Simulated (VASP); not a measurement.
A run of VASP 6.6.1 is set up as follows.

File INCAR:

```
PREC = Accurate
ENCUT = 520
EDIFF = 1E-6
ISMEAR = -1
SIGMA = 0.05
LREAL = F
LASPH = T
NELM = 60
ALGO = Normal
ISIF = 2
LWAVE = F
LCHARG = F
GGA = CA
NBANDS = 12
```

KPOINTS

```
regular mesh
0
Gamma
  15 15 15
```

POSCAR

```
Ag
1.0
   -0.0408620000      2.0226690000      2.0226690000
    2.0226690000     -0.0408620000      2.0226690000
    2.0226690000      2.0226690000     -0.0408620000
Ag
1
Direct
    0.0000000000      0.0000000000      0.0000000000
```

Potentials or basis: VASP PAW LDA potentials, release 64 (Ag).

The run is started by

```sh
$ cat potpaw_LDA.64/Ag/POTCAR > POTCAR
$ mpirun -np 1 vasp_std > vasp.out
```

Question: What does it give for the pressure?

Answer: -7.1 GPa.

Question: Predict the band gap on the k mesh.

Answer: Zero (an odd number of electrons rules out a gap without spin polarisation).

Stress tensor (GPa, compression positive):
```
-7.11  0.48  0.48
 0.48 -7.11  0.48
 0.48  0.48 -7.11
```

Caveat: the cell differs from its parent crystal (equal xy, yz and zx shear strains of -2 %); the cell stands under tension.

Timing: the LDA single point behind this needed 29 s on one MPI rank of Intel Xeon Platinum 8259CL (Skylake/Cascade Lake). The host was shared, so the time is rough.
